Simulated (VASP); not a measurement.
The system is TmI4.

```
Tm I
1.0
     4.62288   -4.85434    0.00000
     4.62288    4.85434    0.00000
     0.00000    0.00000    4.15121
Tm I
1 4
Direct
  0.00000 0.00000 0.00000
  0.81060 0.18940 0.50000
  0.18940 0.81060 0.50000
  0.28520 0.28520 0.00000
  0.71480 0.71480 0.00000
```

The cell was generated, and may not be a known phase.

```yaml
Program: VASP 6.6.1
Task: relaxation of cell and atoms
Functional: PBE
Potentials_or_basis: VASP PAW PBE potentials, release 64 (Tm_3, I), 4f in core
Cutoff: 500 eV
k_mesh: 3 × 3 × 4
Occupations: gaussian, width 0.2 eV
Spin: no spin polarisation
```

At the start: pressure 10.6 GPa; volume 37.26 Å³/atom.

How do energy, volume and symmetry change on relaxing?

Over 19 steps the energy falls by 347.7 meV/atom and the volume is 48.15 Å³/atom (+29.2 %); space group Cmmm (No. 65, to 0.1 Å) before and after.

The path:
| step | energy change (eV) | largest force (eV/Å) | pressure (GPa) | volume (Å³) |
| --- | --- | --- | --- | --- |
| 1 | 0.0000 | 2.8475 | 10.56 | 186.31 |
| 2 | -1.1954 | 0.8707 | -2.65 | 260.50 |
| 3 | -1.5888 | 0.2437 | 0.00 | 229.29 |
| 4 | -1.5886 | 0.2769 | 0.12 | 228.37 |
| 5 | -1.6126 | 0.1240 | 0.01 | 229.20 |
| 6 | -1.6228 | 0.0487 | -0.09 | 230.15 |
| 7 | -1.6408 | 0.0638 | -0.08 | 229.66 |
| 8 | -1.6798 | 0.1282 | -0.04 | 227.77 |
| 9 | -1.6655 | 0.3475 | 0.16 | 221.98 |
| 10 | -1.6918 | 0.1769 | -0.04 | 226.68 |
| 11 | -1.6988 | 0.2778 | 0.00 | 224.07 |
| 12 | -1.6999 | 0.2348 | -0.03 | 225.28 |
| 13 | -1.7071 | 0.0968 | 0.36 | 224.44 |
| 14 | -1.7097 | 0.0683 | 0.21 | 224.73 |
| 15 | -1.7157 | 0.1352 | -0.05 | 229.02 |
| 16 | -1.7166 | 0.1710 | -0.19 | 231.44 |
| 17 | -1.7200 | 0.1575 | -0.17 | 232.37 |
| 18 | -1.7284 | 0.1164 | -0.10 | 235.16 |
| 19 | -1.7384 | 0.0360 | 0.08 | 240.74 |

Final structure:
```yaml
crystal:
  lattice:
    - [5.37158, -5.83850, 0.00000]
    - [5.37158, 5.83850, 0.00000]
    - [0.00000, 0.00000, 3.83803]
  atoms:
    - { symbol: Tm, position: [0.00000, 0.00000, 0.00000] }
    - { symbol: I, position: [0.80711, 0.19289, 0.50000] }
    - { symbol: I, position: [0.19289, 0.80711, 0.50000] }
    - { symbol: I, position: [0.28326, 0.28326, 0.00000] }
    - { symbol: I, position: [0.71674, 0.71674, 0.00000] }
```

Caveat: the k points lie up to 0.41 Å⁻¹ apart in the final cell, too coarse for converged energies and pressures of a metal; the volume moved by over 15 % at a fixed basis, so the end points are rough; this functional lacks dispersion, which binds layers or chains, so the pressure and a relaxed spacing across them are unreliable; an odd number of electrons without spin polarisation forces a metal; a magnetic or distorted state may lie lower; the run has no spin polarisation; the relaxation stopped at a loose force limit of 0.08 eV/Å, so its end isn't a converged minimum.

Run time: the PBE cell relaxation behind this (5 atoms in its input) took 7.2 min on one MPI rank of AMD EPYC 9R45 (Zen 5). Launch command: `mpirun -np 1 vasp_std > vasp.out`. The host was shared with other jobs.
